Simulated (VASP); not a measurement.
# HfO2 (P4_2/mnm) in VASP: dielectric tensor with PBEsol

Aim: the dielectric tensor of HfO2 with PBEsol.

Everything below comes from runs of VASP 6.6.1. Logs are shortened: lines on timing, memory, paths and dates and some standing lists are left out, and cuts for length are marked.

## 1. The cell of the first run

It takes space group P4_2/mnm (No. 136, tetragonal). Conventional cell: a = 4.814 Å, b = 4.814 Å, c = 3.205 Å, α = 90.00°, β = 90.00°, γ = 90.00°. Hf (site symmetry mmm) has 6 O at 2.08 Å within 2.7 Å. Within 2.7 Å of O (site symmetry m2m) lie 3 Hf at 2.08 Å and 1 O at 2.65 Å.

## 2. Dielectric tensor, PBEsol

Input file INCAR:

```
ALGO = Normal
EDIFF = 1E-8
ENCUT = 520
GGA = PS
GGA_COMPAT = False
ISIF = 2
ISMEAR = 0
LASPH = True
LCHARG = False
LEPSILON = True
LREAL = False
LWAVE = False
NELM = 120
PREC = Accurate
SIGMA = 0.01
```

Input file KPOINTS:

```
k-points
0
Gamma
  4 4 6
```

Input file POSCAR:

```
HfO2
1.0
    4.8135330000      0.0000000000      0.0000000000
    0.0000000000      4.8135330000      0.0000000000
    0.0000000000      0.0000000000      3.2054150000
Hf O
2 4
Direct
    0.0000000000      0.0000000000      0.0000000000
    0.5000000000      0.5000000000      0.5000000000
    0.1949550000      0.8050450000      0.5000000000
    0.3050450000      0.3050450000      0.0000000000
    0.6949550000      0.6949550000      0.0000000000
    0.8050450000      0.1949550000      0.5000000000
```

Potentials or basis: VASP PAW PBE potentials, release 64 (Hf_pv, O).

Run with:

```
cat potpaw_PBE.64/Hf_pv/POTCAR potpaw_PBE.64/O/POTCAR > POTCAR
mpirun -np 1 vasp_std > vasp.out
```

OUTCAR:

```text
EDIFF = 1E-8
   ENCUT = 520
   GGA = PS
   ISIF = 2
   ISMEAR = 0
   LASPH = True
   LEPSILON = True
   LREAL = False
   NELM = 120
   PREC = Accurate

 ion  position               nearest neighbor table
   1  0.000  0.000  0.000-   4 2.08   5 2.08   3 2.08   6 2.08   3 2.08   6 2.08   2 3.76   2 3.76
                             2 3.76   2 3.76   2 3.76   2 3.76   2 3.76   2 3.76
   2  0.500  0.500  0.500-   3 2.08   6 2.08   5 2.08   4 2.08   4 2.08   5 2.08   1 3.76   1 3.76
                             1 3.76   1 3.76   1 3.76   1 3.76   1 3.76   1 3.76
   3  0.195  0.805  0.500-   2 2.08   1 2.08   1 2.08
   4  0.305  0.305  0.000-   1 2.08   2 2.08   2 2.08
   5  0.695  0.695  0.000-   1 2.08   2 2.08   2 2.08
   6  0.805  0.195  0.500-   2 2.08   1 2.08   1 2.08

  LATTYP: Found a simple tetragonal cell.
 ALAT       =     4.8135330000
 C/A-ratio  =     0.6659173210

  Lattice vectors:

 A1 = (   4.8135330000,   0.0000000000,   0.0000000000)
 A2 = (   0.0000000000,   4.8135330000,   0.0000000000)
 A3 = (   0.0000000000,   0.0000000000,   3.2054150000)

Analysis of symmetry for initial positions (statically):
=====================================================================
 Subroutine PRICEL returns:
 Original cell was already a primitive cell.

 Routine SETGRP: Setting up the symmetry group for a
 simple tetragonal supercell.

 Subroutine GETGRP returns: Found 16 space group operations
 (whereof  8 operations were pure point group operations)
 out of a pool of 16 trial point group operations.

The static configuration has the point symmetry D_2h.
 The point group associated with its full space group is D_4h.

Analysis of symmetry for dynamics (positions and initial velocities):
=====================================================================
 Subroutine PRICEL returns:
 Original cell was already a primitive cell.

 Routine SETGRP: Setting up the symmetry group for a
 simple tetragonal supercell.

 Subroutine GETGRP returns: Found 16 space group operations
 (whereof  8 operations were pure point group operations)
 out of a pool of 16 trial point group operations.

The dynamic configuration has the point symmetry D_2h.
 The point group associated with its full space group is D_4h.

 Subroutine INISYM returns: Found 16 space group operations
 (whereof  8 operations are pure point group operations),
 and found     1 'primitive' translations

----------------------------------------------------------------------------------------

                                     Primitive cell

  volume of cell :      74.2698

  direct lattice vectors                    reciprocal lattice vectors
     4.813533000  0.000000000  0.000000000     0.207747615  0.000000000  0.000000000
     0.000000000  4.813533000  0.000000000     0.000000000  0.207747615  0.000000000
     0.000000000  0.000000000  3.205415000     0.000000000  0.000000000  0.311972085

  length of vectors
     4.813533000  4.813533000  3.205415000     0.207747615  0.207747615  0.311972085

  position of ions in fractional coordinates (direct lattice)
     0.000000000  0.000000000  0.000000000
     0.500000000  0.500000000  0.500000000
     0.194955000  0.805045000  0.500000000
     0.305045000  0.305045000  0.000000000
     0.694955000  0.694955000  0.000000000
     0.805045000  0.194955000  0.500000000

  ion indices of the primitive-cell ions
   primitive index   ion index
                 1           1
                 2           2
                 3           3
                 4           4
                 5           5
                 6           6

----------------------------------------------------------------------------------------
[... 105 lines left out ...]
 NGX is ok and might be reduce to    36

--------------------------------------- Ionic step        1  -------------------------------------------

 number of electron      43.9999972 magnetization

 E-fermi :   2.3436     XC(G=0): -11.2489

 val. band max:        2.2568215424   @ k =   0.0000   0.0000   0.0000
 cond. band min:       6.1273684153   @ k =   0.0000   0.0000   0.0000
 fundamental gap:      3.8705468729
 Fermi energy:         2.3436303280

 k-point     1 :       0.0000    0.0000    0.0000
  band No.  band energies     occupation
      1     -27.1286      2.00000
      2     -27.1286      2.00000
      3     -26.8286      2.00000
      4     -26.8286      2.00000
      5     -26.7127      2.00000
      6     -26.6506      2.00000
[... 685 lines left out ...]
     25       8.0623      0.00000
     26       8.0623      0.00000

  FORCE on cell =-STRESS in cart. coord.  units (eV):
  Direction    XX          YY          ZZ          XY          YZ          ZX
  --------------------------------------------------------------------------------------
  -------------------------------------------------------------------------------------
  Total       -0.2962123     -0.2962123     -0.6408789      0.0000000      0.0000000      0.0000000
  in kB       -6.3900093     -6.3900093    -13.8252934      0.0000000      0.0000000      0.0000000
  external PRESSURE =      -8.8684374 kB  Pullay stress =       0.0000000 kB

 VOLUME and BASIS-vectors are now :
 -----------------------------------------------------------------------------
  energy-cutoff  :      520.00
  volume of cell :       74.27
      direct lattice vectors                 reciprocal lattice vectors
     4.813533000  0.000000000  0.000000000     0.207747615  0.000000000  0.000000000
     0.000000000  4.813533000  0.000000000     0.000000000  0.207747615  0.000000000
     0.000000000  0.000000000  3.205415000     0.000000000  0.000000000  0.311972085

 POSITION                                       TOTAL-FORCE (eV/Angst)
 -----------------------------------------------------------------------------------
      0.00000      0.00000      0.00000         0.000000      0.000000     -0.000000
      2.40677      2.40677      1.60271         0.000000      0.000000     -0.000000
      0.93842      3.87511      1.60271        -0.021924      0.021924     -0.000000
      1.46834      1.46834      0.00000         0.021924      0.021924     -0.000000
      3.34519      3.34519      0.00000        -0.021924     -0.021924      0.000000
      3.87511      0.93842      1.60271         0.021924     -0.021924     -0.000000
 -----------------------------------------------------------------------------------
    total drift:                                0.000000     -0.000000      0.000000

  FREE ENERGIE OF THE ION-ELECTRON SYSTEM (eV)
  ---------------------------------------------------
  free  energy   TOTEN  =       -63.3509248211 eV

  energy  without entropy=      -63.3509248211  energy(sigma->0) =      -63.35092482

 HEAD OF MICROSCOPIC STATIC DIELECTRIC TENSOR (INDEPENDENT PARTICLE, excluding Hartree and local field effects)
 ------------------------------------------------------
           4.682486     0.000000     0.000000
           0.000000     4.682486     0.000000
           0.000000     0.000000     5.264383
 ------------------------------------------------------

 Free energy of the ion-electron system (eV)
  ---------------------------------------------------
  ---------------------------------------------------
  free energy    TOTEN  =        -0.76847415 eV

  energy without entropy =       -0.76847415

------------------------ aborting loop because EDIFF is reached ----------------------------------------

--------------------------------------- Ionic step        2  -------------------------------------------

------------------------ aborting loop because EDIFF is reached ----------------------------------------

--------------------------------------- Ionic step        3  -------------------------------------------

 Free energy of the ion-electron system (eV)
  ---------------------------------------------------
  ---------------------------------------------------
  free energy    TOTEN  =        -0.89991507 eV

  energy without entropy =       -0.89991507

------------------------ aborting loop because EDIFF is reached ----------------------------------------

 PIEZOELECTRIC TENSOR FIELD DIRECTION 3  (e Angst)
 -----------------------------------------------------------------------------
     0.00061  0.00000  0.00000           ( -0.00001  0.00000  0.00000)
     0.00000  0.00061  0.00000           (  0.00000 -0.00001  0.00000)
     0.00000  0.00000 -0.00146           (  0.00000  0.00000 -0.00007)

 PIEZOELECTRIC TENSOR FIELD DIRECTION 3  (C/m^2)
 -----------------------------------------------------------------------------
     0.00013  0.00000  0.00000
     0.00000  0.00013  0.00000
     0.00000  0.00000 -0.00032

 MACROSCOPIC STATIC DIELECTRIC TENSOR (including local field effects in DFT)
 ------------------------------------------------------
           4.538551     0.000000     0.000000
          -0.000000     4.538551     0.000000
           0.000000     0.000000     5.136167
 ------------------------------------------------------

 PIEZOELECTRIC TENSOR (including local field effects)  for field in x, y, z        (e  Angst)
          XX          YY          ZZ          XY          YZ          ZX
  --------------------------------------------------------------------------------
  x     0.00000     0.00000     0.00000     0.00000     0.00000     0.00000
  y     0.00000     0.00000     0.00000     0.00000     0.00000     0.00000
  z     0.00000     0.00000     0.00000     0.00000     0.00000     0.00000

 PIEZOELECTRIC TENSOR (including local field effects)  for field in x, y, z        (C/m^2)
          XX          YY          ZZ          XY          YZ          ZX
  --------------------------------------------------------------------------------
  x     0.00000     0.00000     0.00000     0.00000     0.00000     0.00000
  y     0.00000     0.00000     0.00000     0.00000     0.00000     0.00000
  z     0.00000     0.00000     0.00000     0.00000     0.00000     0.00000

 BORN EFFECTIVE CHARGES (including local field effects) (in |e|, cummulative output)
 ---------------------------------------------------------------------------------
 ion    1
    1     5.31588     0.62438     0.00000
    2     0.62438     5.31588     0.00000
    3     0.00000     0.00000     6.22591
 ion    2
    1     5.31588    -0.62438     0.00000
    2    -0.62438     5.31588     0.00000
    3     0.00000     0.00000     6.22591
 ion    3
    1    -2.65794     1.33125     0.00000
    2     1.33125    -2.65794     0.00000
    3     0.00000     0.00000    -3.11295
 ion    4
    1    -2.65794    -1.33125     0.00000
    2    -1.33125    -2.65794     0.00000
    3     0.00000     0.00000    -3.11295
 ion    5
    1    -2.65794    -1.33125     0.00000
    2    -1.33125    -2.65794     0.00000
    3     0.00000     0.00000    -3.11295
 ion    6
    1    -2.65794     1.33125     0.00000
    2     1.33125    -2.65794     0.00000
    3     0.00000     0.00000    -3.11295
```

Wall time 6.4 min (1 thread of Oxide Virtual Turin-like, shared host); peak memory 0.3 GiB.

Results:

- Band gap on the k mesh: 3.87 eV
- Electronic dielectric tensor (diagonal): 4.54, 4.54, 5.14
- Born charges (mean of the diagonal): Hf +5.62; O -2.81 e

Levels at points of the mesh, in eV from the valence-band top:
```csv
k point,band 18,band 19,band 20,band 21,band 22,band 23,band 24,band 25,band 26
"(0.00, 0.00, 0.00)",-1.64,-0.75,-0.50,-0.50,0.00,3.87,4.04,5.17,5.53
"(0.50, 0.00, 0.00)",-2.81,-1.48,-1.48,-0.68,-0.68,4.56,4.56,6.17,6.19
"(0.50, 0.50, 0.00)",-1.81,-1.15,-1.15,-0.84,-0.84,4.13,4.13,5.59,5.59
"(0.00, 0.00, 0.50)",-2.17,-2.07,-2.07,-0.97,-0.97,5.56,5.56,6.04,6.04
"(0.50, 0.00, 0.50)",-1.83,-1.79,-1.79,-0.94,-0.94,4.09,4.09,6.29,6.29
"(0.50, 0.50, 0.50)",-2.05,-1.12,-1.12,-0.51,-0.51,5.06,5.06,5.81,5.81
```

Electronic dielectric tensor:
```
4.54 0.00 0.00
0.00 4.54 0.00
0.00 0.00 5.14
```

Born effective charge tensors (e):
atom 1, Hf
```
5.32 0.62 0.00
0.62 5.32 0.00
0.00 0.00 6.23
```
atom 2, Hf
```
 5.32 -0.62  0.00
-0.62  5.32  0.00
 0.00  0.00  6.23
```
atom 3, O
```
-2.66  1.33  0.00
 1.33 -2.66  0.00
 0.00  0.00 -3.11
```
atom 4, O
```
-2.66 -1.33  0.00
-1.33 -2.66  0.00
 0.00  0.00 -3.11
```
atom 5, O
```
-2.66 -1.33  0.00
-1.33 -2.66  0.00
 0.00  0.00 -3.11
```
atom 6, O
```
-2.66  1.33  0.00
 1.33 -2.66  0.00
 0.00  0.00 -3.11
```

Caveat: the PAW data sets were made with another functional, which shifts forces and pressure a little; spin-orbit coupling is left out, which moves the levels of the heavy elements.
